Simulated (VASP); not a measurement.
# Co (P6_3/mmc) in VASP: notebook

The runs below take Co through single point, with PBE, r2SCAN.

Program: VASP 6.6.1. These are calculated values, not measurements. Logs are shortened: lines on timing, memory, paths and dates and some standing lists are left out, and cuts for length are marked.

## Step 1: The cell of the first run

It takes space group P6_3/mmc (No. 194, hexagonal). The conventional cell has a = 2.498 Å, b = 2.498 Å, c = 4.029 Å, α = 90.00°, β = 90.00°, γ = 120.00°. Co (site symmetry -6m2) has 12 Co at 2.48 to 2.50 Å within 3.3 Å.

## Step 2: Single point, PBE, collinear spin, ferromagnetic start

Input file INCAR:

```
SYSTEM = Co
PREC = Accurate
ENCUT = 520
EDIFF = 1E-6
ISMEAR = 0
SIGMA = 0.05
LREAL = .False.
LASPH = .True.
NELM = 150
ALGO = Fast
ISIF = 2
LWAVE = .False.
LCHARG = .False.
ISPIN = 2
MAGMOM = 1.5 1.5
LORBIT = 11
LMAXMIX = 4
GGA = PE
NBANDS = 20
```

Input file KPOINTS:

```
regular mesh
0
Gamma
  10 10 6
  0 0 0
```

Input file POSCAR:

```
Co
1.0
    2.4979327839      0.0000000000      0.0000000000
   -1.2489663919      2.1632732478      0.0000000000
    0.0000000000      0.0000000000      4.0294966984
Co
2
Direct
    0.3333333333      0.6666666667      0.7500000000
    0.6666666667      0.3333333333      0.2500000000
```

Potentials or basis: VASP PAW PBE potentials, release 64 (Co).

Launch:

```console
$ cat potpaw_PBE.64/Co/POTCAR > POTCAR
$ mpirun -np 1 vasp_std > vasp.out
```

OUTCAR:

```text
SYSTEM = Co
   PREC = Accurate
   ENCUT = 520
   EDIFF = 1E-6
   ISMEAR = 0
   LREAL = .False.
   LASPH = .True.
   NELM = 150
   ISIF = 2
   ISPIN = 2
   LORBIT = 11
   GGA = PE

 ion  position               nearest neighbor table
   1  0.333  0.667  0.750-   2 2.48   2 2.48   2 2.48   2 2.48   2 2.48   2 2.48
   2  0.667  0.333  0.250-   1 2.48   1 2.48   1 2.48   1 2.48   1 2.48   1 2.48

  LATTYP: Found a hexagonal cell.
 ALAT       =     2.4979327839
 C/A-ratio  =     1.6131325568

  Lattice vectors:

 A1 = (   2.4979327839,   0.0000000000,   0.0000000000)
 A2 = (  -1.2489663919,   2.1632732478,   0.0000000000)
 A3 = (   0.0000000000,   0.0000000000,   4.0294966984)

Analysis of symmetry for initial positions (statically):
=====================================================================
 Subroutine PRICEL returns:
 Original cell was already a primitive cell.

 Routine SETGRP: Setting up the symmetry group for a
 hexagonal supercell.

 Subroutine GETGRP returns: Found 24 space group operations
 (whereof 12 operations were pure point group operations)
 out of a pool of 24 trial point group operations.

The static configuration has the point symmetry D_3d.
 The point group associated with its full space group is D_6h.

Analysis of symmetry for dynamics (positions and initial velocities):
=====================================================================
 Subroutine PRICEL returns:
 Original cell was already a primitive cell.

 Routine SETGRP: Setting up the symmetry group for a
 hexagonal supercell.

 Subroutine GETGRP returns: Found 24 space group operations
 (whereof 12 operations were pure point group operations)
 out of a pool of 24 trial point group operations.

The dynamic configuration has the point symmetry D_3d.
 The point group associated with its full space group is D_6h.

Analysis of structural, dynamic, and magnetic symmetry:
=====================================================================
 Subroutine PRICEL returns:
 Original cell was already a primitive cell.

 Routine SETGRP: Setting up the symmetry group for a
 hexagonal supercell.

 Subroutine GETGRP returns: Found 24 space group operations
 (whereof 12 operations were pure point group operations)
 out of a pool of 24 trial point group operations.

The overall configuration has the point symmetry D_3d.
 The point group associated with its full space group is D_6h.

 Subroutine INISYM returns: Found 24 space group operations
 (whereof 12 operations are pure point group operations),
 and found     1 'primitive' translations

----------------------------------------------------------------------------------------

                                     Primitive cell

  volume of cell :      21.7742

  direct lattice vectors                    reciprocal lattice vectors
     2.497932784  0.000000000  0.000000000     0.400331028  0.231131227  0.000000000
    -1.248966392  2.163273248  0.000000000     0.000000000  0.462262454  0.000000000
     0.000000000  0.000000000  4.029496698     0.000000000  0.000000000  0.248169951

  length of vectors
     2.497932784  2.497932784  4.029496698     0.462262454  0.462262454  0.248169951

  position of ions in fractional coordinates (direct lattice)
     0.333333333  0.666666667  0.750000000
     0.666666667  0.333333333  0.250000000

  ion indices of the primitive-cell ions
   primitive index   ion index
                 1           1
                 2           2

----------------------------------------------------------------------------------------

 KPOINTS: regular mesh

Automatic generation of k-mesh.
 Grid dimensions read from file:
 generate k-points for:   10   10    6

 Generating k-lattice:

  Cartesian coordinates                     Fractional coordinates (reciprocal lattice)
     0.040033103  0.023113123  0.000000000     0.100000000  0.000000000  0.000000000
     0.000000000  0.046226245  0.000000000     0.000000000  0.100000000  0.000000000
     0.000000000  0.000000000  0.041361659     0.000000000  0.000000000  0.166666667

  Length of vectors
     0.046226245  0.046226245  0.041361659

  Shift w.r.t. Gamma in fractional coordinates (k-lattice)
     0.000000000  0.000000000  0.000000000

 Subroutine IBZKPT returns following result:
 ===========================================

 Found     56 irreducible k-points:

 Following reciprocal coordinates:
            Coordinates               Weight
  0.000000  0.000000  0.000000      1.000000
  0.100000 -0.000000  0.000000      6.000000
  0.200000 -0.000000  0.000000      6.000000
  0.300000  0.000000  0.000000      6.000000
  0.400000  0.000000  0.000000      6.000000
  0.500000  0.000000  0.000000      3.000000
[... 16 lines left out ...]
  0.300000  0.100000  0.166667     24.000000
  0.400000  0.100000  0.166667     24.000000
 [... further k-points ...]
   k-points           NKPTS =     56   k-points in BZ     NKDIM =     56   number of bands    NBANDS=     20
[... 33 lines left out ...]
   EFERMI_NEDOS =   21; number of points for ismear=-14 and -15
   IALGO  =     68    algorithm
   IMIX   =      4    mixing-type and parameters
     AMIX     =   0.40;   BMIX     =  1.00
     AMIX_MAG =   1.60;   BMIX_MAG =  1.00
  volume/ion in A,a.u.               =      10.89        73.47
  Fermi-wavevector in a.u.,A,eV,Ry     =   1.536449  2.903467 32.118922  2.360674
  Thomas-Fermi vector in A             =   2.643096
   LORBIT       =     11    0 simple, 1 ext, 2 COOP (PROOUT), +10 PAW based schemes
   GGA     = PE    functional components
   LHFCALC =     F    Hartree Fock is set to
   AEXX    =    0.0000 exact exchange contribution
   IVDW    =     0    specifies the selected vdW correction
   LEPSILON=     F    determine dielectric tensor
   LRPA    =     F    only Hartree local field effects (RPA)
 spin polarized calculation
 RMM-DIIS sequential band-by-band and
 Gauss-broadening in eV      SIGMA  =   0.05
  energy-cutoff  :      520.00
  volume of cell :       21.77
 maximum number of plane-waves:       602
 NGX is ok and might be reduce to    20
   NGX =  9   NGY =  9   NGZ = 15

 number of electron      17.9999996 magnetization       3.3162823

 Free energy of the ion-electron system (eV)
  ---------------------------------------------------
  ext. energy  EPLUGINS =         0.00000000
  ---------------------------------------------------
  free energy    TOTEN  =       -14.07405462 eV

  energy without entropy =      -14.07131092  energy(sigma->0) =      -14.07268277

 E-fermi :  10.1727     XC(G=0): -13.3841

 val. band max:       10.1595181792   @ k =   0.0000   0.0000   0.0000
 cond. band min:      10.1861130167   @ k =   0.2000   0.1000   0.3333
 fundamental gap:      0.0265948375
 Fermi energy:        10.1727477844

 spin component 1

 k-point     1 :       0.0000    0.0000    0.0000
  band No.  band energies     occupation
      1       1.3135      1.00000
      2       5.0774      1.00000
      3       7.5856      1.00000
      4       7.5906      1.00000
      5       7.5906      1.00000
      6       7.9021      1.00000
[... 12 lines left out ...]
     19      35.9755      0.00000
     20      35.9755      0.00000
[... 507 lines left out ...]
 k-point    24 :       0.4000    0.1000    0.1667
  band No.  band energies     occupation
      1       5.3124      1.00000
      2       5.6876      1.00000
      3       6.2355      1.00000
      4       6.7606      1.00000
      5       7.4262      1.00000
      6       8.0562      1.00000
[... 12 lines left out ...]
     19      34.3701      0.00000
     20      34.6388      0.00000

 [... further k-points ...]

 spin component 2

 k-point     1 :       0.0000    0.0000    0.0000
  band No.  band energies     occupation
      1       1.3204      1.00000
      2       6.0583      1.00000
      3       9.2645      1.00000
      4       9.2820      1.00000
      5       9.2820      1.00000
      6       9.6490      1.00000
[... 12 lines left out ...]
     19      36.2860      0.00000
     20      36.2860      0.00000
[... 507 lines left out ...]
 k-point    24 :       0.4000    0.1000    0.1667
  band No.  band energies     occupation
      1       6.2502      1.00000
      2       6.9007      1.00000
      3       7.3841      1.00000
      4       7.9261      1.00000
      5       9.0560      1.00000
      6       9.5651      1.00000
[... 12 lines left out ...]
     19      34.5333      0.00000
     20      35.0116      0.00000

 [... further k-points ...]

------------------------ aborting loop because EDIFF is reached ----------------------------------------

  FORCE on cell =-STRESS in cart. coord.  units (eV):
  Direction    XX          YY          ZZ          XY          YZ          ZX
  --------------------------------------------------------------------------------------
  -------------------------------------------------------------------------------------
  Total       -0.0538315     -0.0538315     -0.0786541     -0.0000000      0.0000000      0.0000000
  in kB       -3.9609920     -3.9609920     -5.7874736     -0.0000000      0.0000000      0.0000000
  external PRESSURE =      -4.5698192 kB  Pullay stress =       0.0000000 kB

 VOLUME and BASIS-vectors are now :
 -----------------------------------------------------------------------------
  energy-cutoff  :      520.00
  volume of cell :       21.77
      direct lattice vectors                 reciprocal lattice vectors
     2.497932784  0.000000000  0.000000000     0.400331028  0.231131227  0.000000000
    -1.248966392  2.163273248  0.000000000     0.000000000  0.462262454  0.000000000
     0.000000000  0.000000000  4.029496698     0.000000000  0.000000000  0.248169951

 POSITION                                       TOTAL-FORCE (eV/Angst)
 -----------------------------------------------------------------------------------
     -0.00000      1.44218      3.02212         0.000000     -0.000000      0.000000
      1.24897      0.72109      1.00737        -0.000000      0.000000      0.000000
 -----------------------------------------------------------------------------------
    total drift:                               -0.000000      0.000000     -0.000000

  FREE ENERGIE OF THE ION-ELECTRON SYSTEM (eV)
  ---------------------------------------------------
  free  energy   TOTEN  =       -14.0740546202 eV

  energy  without entropy=      -14.0713109219  energy(sigma->0) =      -14.07268277

 total charge

# of ion       s       p       d       tot
------------------------------------------
    1        0.489   0.520   7.257   8.266
    2        0.489   0.520   7.257   8.266
--------------------------------------------------
tot          0.977   1.040  14.514  16.531

 magnetization (x)

# of ion       s       p       d       tot
------------------------------------------
    1       -0.013  -0.052   1.742   1.677
    2       -0.013  -0.052   1.742   1.677
--------------------------------------------------
tot         -0.026  -0.104   3.485   3.355
```

Run time: 30 s. Hardware: 1 thread of AMD EPYC 9R45 (Zen 5), shared host; peak memory 0.13 GiB.

What came out:

```
Free energy                                           : -14.0741 eV
Pressure                                              : -0.5 GPa
Net moment                                            : 3.32 μB per cell
Site moments                                          : Co +1.68 μB
Valence electrons inside the program's atomic spheres : Co 8.27
```

## Step 3: Single point, r2SCAN

This run uses another cell than the first one, of 10.63 Å³/atom.

Input file POSCAR:

```
Co
1.0
    2.4726832989      0.0000000000      0.0000000000
   -1.2363416495      2.1414065524      0.0000000000
    0.0000000000      0.0000000000      4.0144467266
Co
2
Direct
    0.3333333333      0.6666666667      0.7500000000
    0.6666666667      0.3333333333      0.2500000000
```

Input file INCAR.step1:

```
  PREC = Accurate
  ENCUT = 520
  ISMEAR = 0
  SIGMA = 0.05
  LREAL = False
  LASPH = True
  NELM = 60
  NBANDS = 16
  GGA = PE
  ALGO = Normal
  EDIFF = 1E-4
  LWAVE = True
  LCHARG = False
```

Input file INCAR.step2:

```
  PREC = Accurate
  ENCUT = 520
  EDIFF = 1E-7
  ISMEAR = 0
  SIGMA = 0.05
  LREAL = False
  LASPH = True
  NELM = 60
  ALGO = Normal
  ISIF = 2
  LWAVE = False
  LCHARG = True
  METAGGA = R2SCAN
  LMIXTAU = True
  LELF = True
  LVHAR = True
  NBANDS = 16
  ISTART = 1
```

Input file KPOINTS:

```
Automatic mesh
0
Gamma
  20 20 10
```

Potentials or basis: VASP PAW PBE potentials, release 64 (Co).

Launch:

```console
$ cat potpaw_PBE.64/Co/POTCAR > POTCAR
$ cp INCAR.step1 INCAR
$ mpirun -np 1 vasp_std > vasp.out
$ cp INCAR.step2 INCAR
$ mpirun -np 1 vasp_std > vasp.out
```

Wall time 3 min (1 thread of AMD EPYC 9R45 (Zen 5), shared host); peak memory 0.16 GiB.

The run converged. Its results:

| Quantity | Value |
| --- | --- |
| Free energy | -25.3390 eV |
| Pressure | -15.8 GPa |
| Band gap on the k mesh | zero (bands 9 and 10 overlap by 1.52 eV) |

Stress tensor (GPa, compression positive):
```
-15.13   0.00   0.00
  0.00 -15.13   0.00
  0.00   0.00 -17.26
```

Levels at points of the mesh, in eV from the Fermi level:
| k point | band 6 | band 7 | band 8 | band 9 | band 10 | band 11 | band 12 | band 13 |
| --- | --- | --- | --- | --- | --- | --- | --- | --- |
| (0.00, 0.00, 0.00) | -1.51 | -1.51 | -1.12 | -1.12 | -0.18 | 0.08 | 0.08 | 7.28 |
| (0.50, 0.00, 0.00) | -1.89 | -1.48 | 0.25 | 0.32 | 0.41 | 1.96 | 4.05 | 10.45 |
| (0.00, 0.00, 0.50) | -1.93 | -1.93 | -1.93 | -0.26 | -0.26 | -0.26 | -0.26 | 16.00 |
| (0.50, 0.00, 0.50) | -0.99 | -0.36 | -0.36 | 0.35 | 0.35 | 1.93 | 1.93 | 8.23 |

Caveat: the cell stands under tension; the PAW data sets were made with another functional, which shifts forces and pressure a little; the run has no spin polarisation. Spin polarisation is off, so any magnetic state and its effect on volume and gap are missing.

## Step 4: Single point, r2SCAN, collinear spin, ferromagnetic start (10.50 Å³/atom)

This run uses another cell than the first one, of 10.50 Å³/atom.

Input file POSCAR:

```
Co
1.0
    2.4627282676      0.0000000000      0.0000000000
   -1.2313641338      2.1327852424      0.0000000000
    0.0000000000      0.0000000000      3.9982845505
Co
2
Direct
    0.3333333333      0.6666666667      0.7500000000
    0.6666666667      0.3333333333      0.2500000000
```

Input file INCAR.step1:

```
PREC = Accurate ; ENCUT = 520
ISMEAR = 0 ; SIGMA = 0.05
LREAL = False ; LASPH = True
NELM = 150 ; ISPIN = 2
MAGMOM = 2.1 2.1 ; LMAXMIX = 4
NBANDS = 20 ; GGA = PE
ALGO = Normal ; EDIFF = 1E-4
LWAVE = True ; LCHARG = False
```

Input file INCAR.step2:

```
PREC = Accurate ; ENCUT = 520
EDIFF = 1E-6 ; ISMEAR = 0
SIGMA = 0.05 ; LREAL = False
LASPH = True ; NELM = 150
ALGO = Normal ; ISIF = 2
LWAVE = False ; LCHARG = True
ISPIN = 2 ; MAGMOM = 2.1 2.1
LORBIT = 11 ; LMAXMIX = 4
METAGGA = R2SCAN ; LMIXTAU = True
LELF = True ; LVHAR = True
NBANDS = 20 ; ISTART = 1
```

Input file KPOINTS:

```
regular mesh
0
Gamma
  20 20 10
```

Launch:

```console
$ cat potpaw_PBE.64/Co/POTCAR > POTCAR
$ cp INCAR.step1 INCAR
$ mpirun -np 1 vasp_std > vasp.out
$ cp INCAR.step2 INCAR
$ mpirun -np 1 vasp_std > vasp.out
```

It took 6.2 min on 1 thread of AMD EPYC 9R45 (Zen 5), shared host; peak memory 0.23 GiB.

Results (log left out):

```yaml
Free_energy: -26.4119 eV
Pressure: 2.9 GPa
Net_moment: 3.48 μB per cell
Site_moments: Co +1.80 μB
Valence_electrons_inside_the_program's_atomic_spheres: Co 8.36
```

Stress tensor (GPa, compression positive):
```
2.97 0.00 0.00
0.00 2.97 0.00
0.00 0.00 2.67
```

Levels at points of the mesh, in eV from the Fermi level:
Spin up:
| k point | band 8 | band 9 | band 10 | band 11 | band 12 | band 13 | band 14 | band 15 |
| --- | --- | --- | --- | --- | --- | --- | --- | --- |
| (0.00, 0.00, 0.00) | -2.71 | -2.71 | -1.58 | -1.58 | -0.29 | 6.42 | 23.03 | 25.95 |
| (0.50, 0.00, 0.00) | -1.41 | -1.36 | -1.26 | 0.98 | 3.23 | 10.03 | 10.83 | 13.04 |
| (0.00, 0.00, 0.50) | -3.46 | -1.90 | -1.90 | -1.90 | -1.90 | 15.57 | 15.57 | 23.83 |
| (0.50, 0.00, 0.50) | -1.74 | -1.32 | -1.32 | 1.49 | 1.49 | 7.44 | 7.44 | 19.34 |
Spin down:
| k point | band 5 | band 6 | band 7 | band 8 | band 9 | band 10 |
| --- | --- | --- | --- | --- | --- | --- |
| (0.00, 0.00, 0.00) | -0.92 | -0.81 | -0.51 | -0.51 | 0.00 | 0.00 |
| (0.50, 0.00, 0.00) | -1.11 | -1.06 | -0.63 | 1.45 | 1.60 | 1.63 |
| (0.00, 0.00, 0.50) | -0.98 | -0.98 | -0.98 | -0.98 | 0.95 | 0.95 |
| (0.50, 0.00, 0.50) | 0.04 | 0.04 | 0.10 | 0.10 | 1.56 | 1.56 |

Caveat: the PAW data sets were made with another functional, which shifts forces and pressure a little.

## Step 5: Single point, r2SCAN, collinear spin, ferromagnetic start (10.63 Å³/atom)

This run uses another cell than the first one, of 10.63 Å³/atom.

Input file POSCAR:

```
Co
1.0
    2.4726832989      0.0000000000      0.0000000000
   -1.2363416495      2.1414065524      0.0000000000
    0.0000000000      0.0000000000      4.0144467266
Co
2
Direct
    0.3333333333      0.6666666667      0.7500000000
    0.6666666667      0.3333333333      0.2500000000
```

Input file INCAR.step1:

```
ALGO = Normal ; EDIFF = 1E-4
ENCUT = 520 ; GGA = PE
ISMEAR = 0 ; ISPIN = 2
LASPH = T ; LCHARG = F
LMAXMIX = 4 ; LREAL = F
LWAVE = T ; MAGMOM = 2.07 2.07
NBANDS = 20 ; NELM = 150
PREC = Accurate ; SIGMA = 0.05
```

Input file INCAR.step2:

```
ALGO = Normal ; EDIFF = 1E-6
ENCUT = 520 ; ISIF = 2
ISMEAR = 0 ; ISPIN = 2
ISTART = 1 ; LASPH = T
LCHARG = F ; LMAXMIX = 4
LMIXTAU = T ; LORBIT = 11
LREAL = F ; LWAVE = F
MAGMOM = 2.07 2.07 ; METAGGA = R2SCAN
NBANDS = 20 ; NELM = 150
PREC = Accurate ; SIGMA = 0.05
```

Input file KPOINTS:

```
k-points
0
Gamma
  20 20 10
```

Launch:

```console
$ cat potpaw_PBE.64/Co/POTCAR > POTCAR
$ cp INCAR.step1 INCAR
$ mpirun -np 1 vasp_std > vasp.out
$ cp INCAR.step2 INCAR
$ mpirun -np 1 vasp_std > vasp.out
```

Run time: 6.7 min. Hardware: 1 thread of AMD EPYC 9R45 (Zen 5), shared host; peak memory 0.23 GiB.

It converged, with:

- Free energy: -26.4141 eV
- Pressure: -0.1 GPa
- Net moment: 3.49 μB per cell
- Site moments: Co +1.81 μB
- Valence electrons inside the program's atomic spheres: Co 8.34

Stress tensor (GPa, compression positive):
```
 0.00  0.00  0.00
 0.00  0.00  0.00
 0.00  0.00 -0.19
```

Levels at points of the mesh, in eV from the Fermi level:
Spin up:
```tsv
k point	band 8	band 9	band 10	band 11	band 12	band 13	band 14	band 15
(0.00, 0.00, 0.00)	-2.72	-2.72	-1.61	-1.61	-0.28	6.31	22.92	25.72
(0.50, 0.00, 0.00)	-1.44	-1.39	-1.29	0.94	3.16	9.92	10.70	12.92
(0.00, 0.00, 0.50)	-3.45	-1.92	-1.92	-1.92	-1.92	15.42	15.42	23.71
(0.50, 0.00, 0.50)	-1.75	-1.35	-1.35	1.46	1.46	7.32	7.32	19.17
```
Spin down:
| k point | band 3 | band 4 | band 5 | band 6 | band 7 | band 8 | band 9 | band 10 | band 11 | band 12 |
| --- | --- | --- | --- | --- | --- | --- | --- | --- | --- | --- |
| (0.00, 0.00, 0.00) | -0.98 | -0.90 | -0.90 | -0.82 | -0.50 | -0.50 | 0.00 | 0.00 | 1.30 | 1.31 |
| (0.50, 0.00, 0.00) | -3.53 | -2.35 | -1.09 | -1.03 | -0.62 | 1.43 | 1.58 | 1.60 | 2.68 | 4.47 |
| (0.00, 0.00, 0.50) | -1.67 | -1.67 | -0.96 | -0.96 | -0.96 | -0.96 | 0.94 | 0.94 | 0.94 | 0.94 |
| (0.50, 0.00, 0.50) | -2.58 | -2.58 | 0.03 | 0.03 | 0.10 | 0.10 | 1.54 | 1.54 | 2.22 | 2.22 |

Caveat: the PAW data sets were made with another functional, which shifts forces and pressure a little.

## Step 6: Summary

```tsv
level	spin	cell	k mesh	gap on the mesh (eV)	pressure (GPa)	moment (μB)
PBE	collinear, ferromagnetic start	a = 2.498, b = 2.498, c = 4.029 Å, angles 90.0, 90.0, 120.0°, 2 atoms	10 × 10 × 6	none	-0.5	3.32
r2SCAN	off	a = 2.473, b = 2.473, c = 4.014 Å, angles 90.0, 90.0, 120.0°, 2 atoms	20 × 20 × 10	none	-15.8	-
r2SCAN	collinear, ferromagnetic start	a = 2.463, b = 2.463, c = 3.998 Å, angles 90.0, 90.0, 120.0°, 2 atoms	20 × 20 × 10	none	2.9	3.48
r2SCAN	collinear, ferromagnetic start	a = 2.473, b = 2.473, c = 4.014 Å, angles 90.0, 90.0, 120.0°, 2 atoms	20 × 20 × 10	none	-0.1	3.49
```

Alike in all rows: task single point; potentials or basis VASP PAW PBE potentials, release 64 (Co); cutoff (eV) 520; smearing gaussian 0.05 eV.

Caveats: the PAW data sets were made with another functional, which shifts forces and pressure a little (at least some runs); the cell stands under tension (at least some runs).

Absolute energies hang on the potentials; compare differences alone.

The gap in the log of VASP goes by the Fermi energy; the results here count the filled bands.